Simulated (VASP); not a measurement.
# SiO2 (Stishovite) (P1) in VASP: settings compared

The runs below take SiO2 (Stishovite) through single point, with PBE, r2SCAN.

Everything below comes from runs of VASP 6.6.1. Logs are shortened: lines on timing, memory, paths and dates and some standing lists are left out, and cuts for length are marked.

### 1 The cell of the first run

The typed cell holds 24 atoms: a = 4.185 Å, b = 8.370 Å, c = 5.338 Å, α = 90.00°, β = 90.00°, γ = 90.00°.

### 2 Single point, PBE

The input, INCAR:

```
SYSTEM = SiO2
ALGO = Normal ; EDIFF = 1E-6
ENCUT = 520 ; GGA = PE
ISIF = 2 ; ISMEAR = -1
LASPH = .TRUE. ; LCHARG = .FALSE.
LREAL = Auto ; LWAVE = .FALSE.
NBANDS = 82 ; NELM = 100
PREC = Accurate ; SIGMA = 0.112
```

The input, KPOINTS:

```
k-points
0
G
  4 2 2
  0 0 0
```

The input, POSCAR:

```
SiO2
1.0
    4.1851894793      0.0000000000      0.0000000000
    0.0000000000      8.3703789585      0.0000000000
    0.0000000000      0.0000000000      5.3376791313
Si O
8 16
Direct
    0.0016766266     -0.0013624234      0.0069123675
    0.4815636209      0.2549325437      0.2411523751
    0.0301300576      0.0080533988      0.5108476798
    0.5181748666      0.2566493119      0.7601592191
    0.0121765096      0.5012718087     -0.0043286603
    0.5187674323      0.7358387273      0.2359669753
   -0.0072448333      0.5029429397      0.5072481754
    0.4870699427      0.7457429384      0.7310343885
    0.2914697186      0.1566594543      0.0099256622
    0.2060026205      0.4162776879      0.2470191571
    0.6943809867      0.3529895139     -0.0052854432
    0.7736607903      0.0971963162      0.2671009188
    0.3332114369      0.1426651058      0.5086180591
    0.2133984625      0.3956328640      0.7594152628
    0.7195430493      0.3515198075      0.4799393026
    0.8253568965      0.0973660815      0.7721812980
    0.2994046043      0.6487308432     -0.0182577479
    0.1654517683      0.9029993788      0.2564691444
    0.6791056926      0.8430789137     -0.0096534465
    0.7936324070      0.5915678399      0.2497482459
    0.2820823300      0.6437325032      0.4908337380
    0.2048920376      0.8978727292      0.7695648050
    0.6297944246      0.8616443814      0.4952772422
    0.8143346954      0.5929233341      0.7464268462
```

Potentials or basis: VASP PAW PBE potentials, release 64 (Si, O).

Started as:

```
cat potpaw_PBE.64/Si/POTCAR potpaw_PBE.64/O/POTCAR > POTCAR
mpirun -np 1 vasp_std > vasp.out
```

OUTCAR:

```text
SYSTEM = SiO2
   EDIFF = 1E-6
   ENCUT = 520
   GGA = PE
   ISIF = 2
   ISMEAR = -1
   LASPH = .TRUE.
   LREAL = Auto
   NELM = 100
   PREC = Accurate

 ion  position               nearest neighbor table
   1  0.002  0.999  0.007-  16 1.67  18 1.70  22 1.74   9 1.79  12 1.88  19 1.88   3 2.65   3 2.69

   2  0.482  0.255  0.241-   9 1.68  10 1.78  11 1.79  12 1.80  15 1.81  13 1.82   4 2.57   4 2.77
                             5 3.13   3 3.15
   3  0.030  0.008  0.511-  13 1.70  18 1.71  16 1.80  22 1.81  12 1.84  23 2.08   1 2.65   1 2.69
                             8 3.14   2 3.15
   4  0.518  0.257  0.760-  11 1.66  14 1.73  13 1.82   9 1.84  16 1.85  15 1.89   2 2.57   2 2.77

   5  0.012  0.501  0.996-  10 1.72  17 1.72  24 1.74  14 1.76  20 1.80  11 1.82   7 2.61   7 2.73
                             6 3.12   2 3.13
   6  0.519  0.736  0.236-  20 1.67  19 1.72  17 1.79  23 1.80  21 1.85  18 2.04   8 2.65   8 2.70
                             5 3.12   7 3.14
   7  0.993  0.503  0.507-  24 1.66  21 1.69  15 1.71  20 1.77  10 1.80  14 1.86   5 2.61   5 2.73
                             6 3.14   8 3.14
   8  0.487  0.746  0.731-  23 1.70  22 1.75  17 1.75  21 1.76  19 1.80  24 1.88   6 2.65   6 2.70
                             7 3.14   3 3.14
   9  0.291  0.157  0.010-   2 1.68   1 1.79   4 1.84
  10  0.206  0.416  0.247-   5 1.72   2 1.78   7 1.80
  11  0.694  0.353  0.995-   4 1.66   2 1.79   5 1.82
  12  0.774  0.097  0.267-   2 1.80   3 1.84   1 1.88
  13  0.333  0.143  0.509-   3 1.70   2 1.82   4 1.82
  14  0.213  0.396  0.759-   4 1.73   5 1.76   7 1.86
[... 8 lines left out ...]
  23  0.630  0.862  0.495-   8 1.70   6 1.80   3 2.08
  24  0.814  0.593  0.746-   7 1.66   5 1.74   8 1.88

  LATTYP: Found a simple orthorhombic cell.
 ALAT       =     4.1851894793
 B/A-ratio  =     1.2753733511
 C/A-ratio  =     2.0000000000

  Lattice vectors:

 A1 = (  -4.1851894793,   0.0000000000,   0.0000000000)
 A2 = (   0.0000000000,   0.0000000000,   5.3376791313)
 A3 = (   0.0000000000,   8.3703789585,   0.0000000000)

Analysis of symmetry for initial positions (statically):
=====================================================================
 Subroutine PRICEL returns:
 Original cell was already a primitive cell.

 Routine SETGRP: Setting up the symmetry group for a
 simple orthorhombic supercell.

 Subroutine GETGRP returns: Found  1 space group operations
 (whereof  1 operations were pure point group operations)
 out of a pool of  8 trial point group operations.

The static configuration has the point symmetry C_1 .

Analysis of symmetry for dynamics (positions and initial velocities):
=====================================================================
 Subroutine PRICEL returns:
 Original cell was already a primitive cell.

 Routine SETGRP: Setting up the symmetry group for a
 simple orthorhombic supercell.

 Subroutine GETGRP returns: Found  1 space group operations
 (whereof  1 operations were pure point group operations)
 out of a pool of  8 trial point group operations.

The dynamic configuration has the point symmetry C_1 .

 Subroutine INISYM returns: Found  1 space group operations
 (whereof  1 operations are pure point group operations),
 and found     1 'primitive' translations

----------------------------------------------------------------------------------------

                                     Primitive cell

  volume of cell :     186.9876

  direct lattice vectors                    reciprocal lattice vectors
     4.185189479  0.000000000  0.000000000     0.238937808  0.000000000  0.000000000
     0.000000000  8.370378958  0.000000000     0.000000000  0.119468904  0.000000000
     0.000000000  0.000000000  5.337679131     0.000000000  0.000000000  0.187347342

  length of vectors
     4.185189479  8.370378958  5.337679131     0.238937808  0.119468904  0.187347342

  position of ions in fractional coordinates (direct lattice)
     0.001676627  0.998637577  0.006912368
     0.481563621  0.254932544  0.241152375
     0.030130058  0.008053399  0.510847680
     0.518174867  0.256649312  0.760159219
     0.012176510  0.501271809  0.995671340
     0.518767432  0.735838727  0.235966975
[... 16 lines left out ...]
     0.629794425  0.861644381  0.495277242
     0.814334695  0.592923334  0.746426846

  ion indices of the primitive-cell ions
   primitive index   ion index
                 1           1
                 2           2
                 3           3
                 4           4
                 5           5
                 6           6
[... 16 lines left out ...]
                23          23
                24          24

----------------------------------------------------------------------------------------

 KPOINTS: k-points

Automatic generation of k-mesh.
 Grid dimensions read from file:
 generate k-points for:    4    2    2

 Generating k-lattice:

  Cartesian coordinates                     Fractional coordinates (reciprocal lattice)
     0.059734452  0.000000000  0.000000000     0.250000000  0.000000000  0.000000000
     0.000000000  0.059734452  0.000000000     0.000000000  0.500000000  0.000000000
     0.000000000  0.000000000  0.093673671     0.000000000  0.000000000  0.500000000

  Length of vectors
     0.059734452  0.059734452  0.093673671

  Shift w.r.t. Gamma in fractional coordinates (k-lattice)
     0.000000000  0.000000000  0.000000000

 Subroutine IBZKPT returns following result:
 ===========================================

 Found     12 irreducible k-points:

 Following reciprocal coordinates:
            Coordinates               Weight
  0.000000  0.000000  0.000000      1.000000
  0.250000  0.000000  0.000000      2.000000
  0.500000  0.000000  0.000000      1.000000
  0.000000  0.500000  0.000000      1.000000
  0.250000  0.500000  0.000000      2.000000
  0.500000  0.500000  0.000000      1.000000
  0.000000  0.000000  0.500000      1.000000
  0.250000  0.000000  0.500000      2.000000
  0.500000  0.000000  0.500000      1.000000
  0.000000  0.500000  0.500000      1.000000
  0.250000  0.500000  0.500000      2.000000
  0.500000  0.500000  0.500000      1.000000
   k-points           NKPTS =     12   k-points in BZ     NKDIM =     12   number of bands    NBANDS=     82
   number of dos      NEDOS =    301   number of ions     NIONS =     24
   total plane-waves  NPLWV =  81920
   dimension x,y,z NGX =    32 NGY =   64 NGZ =   40
   dimension x,y,z NGXF=    64 NGYF=  128 NGZF=   80
   ions per type =               8  16
   NGX,Y,Z   is equivalent  to a cutoff of  12.71, 12.71, 12.46 a.u.
   NGXF,Y,Z  is equivalent  to a cutoff of  25.42, 25.42, 24.92 a.u.
 SYSTEM =  SiO2
   PREC   = accura    normal or accurate (medium, high low for compatibility)
   ISTART =      0    job   : 0-new  1-cont  2-samecut
   ICHARG =      2    charge: 1-file 2-atom 10-const
   ISPIN  =      1    spin polarized calculation?
   LNONCOLLINEAR =      F non collinear calculations
   LSORBIT =      F    spin-orbit coupling
   LASPH  =      T    aspherical Exc in radial PAW
   ENCUT  =  520.0 eV  38.22 Ry    6.18 a.u.   7.78 15.56  9.92*2*pi/ulx,y,z
   NELM   =    100;   NELMIN=  2; NELMDL= -5     # of ELM steps
   EDIFF  = 0.1E-05   stopping-criterion for ELM
   LREAL  =      T    real-space projection
   EDIFFG = 0.1E-04   stopping-criterion for IOM
   NSW    =      0    number of steps for IOM
   IBRION =     -1    ionic relax: 0-MD 1-quasi-New 2-CG
   NFREE  =      0    steps in history (QN), initial steepest desc. (CG)
   ISIF   =      2    stress and relaxation
   ISYM   =      2    0-nonsym 1-usesym 2-fastsym
   POTIM  = 0.5000    time-step for ionic-motion
   TEBEG  =    0.0;   TEEND  =   0.0 temperature during run
   PSTRESS=    0.0 pullay stress
   NELECT =     128.0000    total number of electrons
   NUPDOWN=      -1.0000    fix difference up-down
   EMIN   =  10.00;   EMAX   =-10.00  energy-range for DOS
   EFERMI =   0.00;   METHOD = LEGACY
   ISMEAR =    -1;   SIGMA  =   0.11  broadening in eV -4-tet -1-fermi 0-gaus
   EFERMI_NEDOS =   21; number of points for ismear=-14 and -15
   IALGO  =     38    algorithm
   IMIX   =      4    mixing-type and parameters
     AMIX     =   0.40;   BMIX     =  1.00
     AMIX_MAG =   1.60;   BMIX_MAG =  1.00
  volume/ion in A,a.u.               =       7.79        52.58
  Fermi-wavevector in a.u.,A,eV,Ry     =   1.442804  2.726504 28.323011  2.081683
  Thomas-Fermi vector in A             =   2.561283
   LORBIT       =      0    0 simple, 1 ext, 2 COOP (PROOUT), +10 PAW based schemes
   GGA     = PE    functional components
   LHFCALC =     F    Hartree Fock is set to
   AEXX    =    0.0000 exact exchange contribution
   IVDW    =     0    specifies the selected vdW correction
   LEPSILON=     F    determine dielectric tensor
   LRPA    =     F    only Hartree local field effects (RPA)
 non-spin polarized calculation
  energy-cutoff  :      520.00
  volume of cell :      186.99
 maximum number of plane-waves:      5056
 NGX is ok and might be reduce to    32
   NGX = 15   NGY = 31   NGZ = 19

 number of electron     128.0000014 magnetization

 Free energy of the ion-electron system (eV)
  ---------------------------------------------------
  ext. energy  EPLUGINS =         0.00000000
  ---------------------------------------------------
  free energy    TOTEN  =      -182.01444859 eV

  energy without entropy =     -182.01444859  energy(sigma->0) =     -182.01444859

 E-fermi :  10.7411     XC(G=0): -12.2526

 val. band max:        8.3499336047   @ k =   0.0000   0.0000   0.0000
 cond. band min:      13.4338238926   @ k =   0.0000   0.0000   0.0000
 fundamental gap:      5.0838902878
 Fermi energy:        10.7411424880

 k-point     1 :       0.0000    0.0000    0.0000
  band No.  band energies     occupation
      1     -14.5323      2.00000
      2     -13.2517      2.00000
      3     -13.0066      2.00000
      4     -12.0852      2.00000
      5     -11.7231      2.00000
      6     -11.3891      2.00000
[... 68 lines left out ...]
     75      17.3193      0.00000
     76      17.5353      0.00000
[... 867 lines left out ...]
     75      18.8692      0.00000
     76      19.1271      0.00000
 [bands above 76 left out]

------------------------ aborting loop because EDIFF is reached ----------------------------------------

  FORCE on cell =-STRESS in cart. coord.  units (eV):
  Direction    XX          YY          ZZ          XY          YZ          ZX
  --------------------------------------------------------------------------------------
  -------------------------------------------------------------------------------------
  Total       16.4469790     15.7682055     17.3985854      0.7303354      0.1065579      0.5593449
  in kB      140.9236915    135.1077140    149.0774009      6.2577794      0.9130268      4.7926705
  external PRESSURE =     141.7029355 kB  Pullay stress =       0.0000000 kB

 VOLUME and BASIS-vectors are now :
 -----------------------------------------------------------------------------
  energy-cutoff  :      520.00
  volume of cell :      186.99
      direct lattice vectors                 reciprocal lattice vectors
     4.185189479  0.000000000  0.000000000     0.238937808  0.000000000  0.000000000
     0.000000000  8.370378958  0.000000000     0.000000000  0.119468904  0.000000000
     0.000000000  0.000000000  5.337679131     0.000000000  0.000000000  0.187347342

 POSITION                                       TOTAL-FORCE (eV/Angst)
 -----------------------------------------------------------------------------------
      0.00702      8.35897      0.03690        -1.126385     -0.431346      1.847042
      2.01543      2.13388      1.28719         1.897401     -0.578751      2.134361
      0.12610      0.06741      2.72674        -2.250290     -0.514606     -0.343807
      2.16866      2.14825      4.05749        -0.334051     -1.947778     -2.330651
      0.05096      4.19584      5.31457        -0.381929     -0.656302      0.563662
      2.17114      6.15925      1.25952        -1.922867      2.613909      0.562957
[... 16 lines left out ...]
      2.63581      7.21229      2.64363         2.778879     -2.352122     -0.337036
      3.40814      4.96299      3.98419        -1.477055      1.068244      0.369419
 -----------------------------------------------------------------------------------
    total drift:                                0.005152      0.002367      0.005532

  FREE ENERGIE OF THE ION-ELECTRON SYSTEM (eV)
  ---------------------------------------------------
  free  energy   TOTEN  =      -182.0144485864 eV

  energy  without entropy=     -182.0144485862  energy(sigma->0) =     -182.01444859
```

Run time: 2.3 min. Hardware: 1 thread of Intel Xeon Platinum 8488C (Sapphire Rapids), shared host; peak memory 0.32 GiB.

Results:

* Free energy: -182.0144 eV
* Pressure: 14.2 GPa
* Largest force: 3.656 eV/Å
* Band gap on the k mesh: 5.08 eV, direct

Forces in eV/Å, atoms in the order of the input:
```
Si  -1.126 -0.431  1.847
Si   1.897 -0.579  2.134
Si  -2.250 -0.515 -0.344
Si  -0.334 -1.948 -2.331
Si  -0.382 -0.656  0.564
Si  -1.923  2.614  0.563
Si   0.997 -1.894 -1.842
Si   0.166  1.072  1.293
O    0.961  0.130 -0.556
O    0.165 -1.778  0.376
O    0.862 -0.021  0.998
O    2.589 -0.199 -1.528
O   -0.610  2.537  0.399
O   -1.537  1.173 -1.503
O   -1.918 -1.448  2.314
O   -1.243  0.957 -2.106
O    0.507  0.176  1.259
O    0.551 -0.948 -0.276
O    0.857 -0.285  0.505
O    0.741  0.502 -0.554
O    2.043  1.683  0.317
O   -2.316  1.140 -1.564
O    2.779 -2.352 -0.337
O   -1.477  1.068  0.369
```

Stress tensor (GPa, compression positive):
```
14.09  0.63  0.48
 0.63 13.51  0.09
 0.48  0.09 14.91
```

Caveat: the k points lie up to 0.59 Å⁻¹ apart; forces of over 1 eV/Å act on the atoms, so gaps and moduli don't describe the material at rest.

### 3 Single point, PBE

Changes to INCAR since step 2:

```diff
@@ -6,3 +6,3 @@
 LREAL = Auto ; LWAVE = .FALSE.
-NBANDS = 82 ; NELM = 100
+NBANDS = 82 ; NELM = 80
 PREC = Accurate ; SIGMA = 0.112
```

KPOINTS is that of step 2.

The input, POSCAR:

```
SiO2
1.0
    4.1851894793      0.0000000000      0.0000000000
    0.0000000000      8.3703789585      0.0000000000
    0.0000000000      0.0000000000      5.3376791313
Si O
8 16
Direct
   -0.0270950695     -0.0077822044      0.0113440689
    0.5236374627      0.2517457107      0.2607582745
   -0.0060451265      0.0084880267      0.5076545317
    0.5178852739      0.2490196693      0.7656526178
    0.0007108400      0.4994331823     -0.0124355545
    0.4823014609      0.7519567550      0.2480448838
    0.0024603426      0.4985176921      0.4890340794
    0.4846363612      0.7526943560      0.7388915487
    0.3311725806      0.1536365326      0.0048759019
    0.2014181208      0.3949868956      0.2529264062
    0.7096144666      0.3407842123      0.0095831913
    0.8343696306      0.1092878834      0.2611464582
    0.2811074638      0.1557491013      0.4950239486
    0.1920825817      0.4082399395      0.7409347589
    0.7064862928      0.3485991512      0.5090448364
    0.8090708955      0.1020822360      0.7522735821
    0.3049933596      0.6538100637     -0.0034633030
    0.1830218211      0.8918916380      0.2585627510
    0.6800330102      0.8529717753     -0.0055550361
    0.8274550094      0.5916426275      0.2430260359
    0.3010016646      0.6482883304      0.4889359094
    0.1612949673      0.8999756209      0.7536044976
    0.7147203286      0.8458663622      0.4899479597
    0.7999150377      0.5950376948      0.7334314978
```

Potentials or basis: VASP PAW PBE potentials, release 64 (Si, O).

Started as:

```
cat potpaw_PBE.64/Si/POTCAR potpaw_PBE.64/O/POTCAR > POTCAR
mpirun -np 1 vasp_std > vasp.out
```

Run time: 2.3 min. Hardware: 1 thread of Intel Xeon Platinum 8488C (Sapphire Rapids), shared host; peak memory 0.32 GiB.

Results (log left out):

- Free energy: -183.0825 eV
- Pressure: 13.0 GPa
- Largest force: 3.847 eV/Å
- Band gap on the k mesh: 5.23 eV, direct

Forces in eV/Å, atoms in the order of the input:
```
Si   2.287  1.144 -0.594
Si  -2.538 -0.063 -0.172
Si   1.228 -1.167 -0.168
Si  -1.860  0.477 -1.681
Si   0.405 -0.348  0.811
Si   1.329 -0.573 -0.409
Si   0.407 -0.537  0.387
Si   0.718 -0.593  0.303
O   -1.325 -1.278  0.301
O    0.272  0.922 -0.990
O    0.598  1.758 -0.840
O   -1.666 -1.350 -1.223
O    3.496  0.405  1.555
O    1.340 -1.073  1.137
O   -1.153 -1.002 -0.137
O   -0.285 -0.458  0.641
O    0.300 -0.103 -0.598
O   -0.531  1.915 -0.852
O   -0.851 -0.813  0.581
O   -2.234  1.427 -0.748
O    1.265  1.247  0.794
O    2.079 -0.413 -0.060
O   -2.944 -0.358  0.542
O   -0.338  0.833  1.421
```

Stress tensor (GPa, compression positive):
```
12.91  0.40 -0.03
 0.40 12.09  0.05
-0.03  0.05 13.96
```

Levels at points of the mesh, in eV from the valence-band top:
| k point | band 61 | band 62 | band 63 | band 64 | band 65 | band 66 | band 67 | band 68 |
| --- | --- | --- | --- | --- | --- | --- | --- | --- |
| (0.00, 0.00, 0.00) | -1.02 | -0.87 | -0.78 | 0.00 | 5.23 | 6.41 | 7.19 | 7.41 |
| (0.50, 0.00, 0.00) | -1.37 | -1.31 | -1.18 | -0.86 | 6.49 | 6.53 | 6.93 | 7.37 |
| (0.00, 0.50, 0.00) | -1.08 | -0.85 | -0.52 | -0.31 | 5.85 | 6.21 | 6.90 | 7.18 |
| (0.50, 0.50, 0.00) | -1.45 | -1.40 | -1.32 | -1.04 | 6.57 | 6.65 | 6.96 | 7.23 |
| (0.00, 0.00, 0.50) | -1.31 | -1.18 | -0.84 | -0.63 | 6.84 | 7.22 | 8.04 | 8.23 |
| (0.50, 0.00, 0.50) | -1.49 | -1.42 | -1.27 | -1.01 | 7.19 | 7.31 | 7.59 | 8.06 |
| (0.00, 0.50, 0.50) | -1.09 | -0.88 | -0.79 | -0.61 | 7.02 | 7.32 | 7.43 | 7.90 |
| (0.50, 0.50, 0.50) | -1.33 | -1.28 | -1.19 | -0.94 | 7.30 | 7.38 | 7.55 | 7.79 |

Caveat: the k points lie up to 0.59 Å⁻¹ apart; forces of over 1 eV/Å act on the atoms, so gaps and moduli don't describe the material at rest. A hybrid or GW would open this gap; PBE tends to underestimate it.

[end of part 1 of 2]
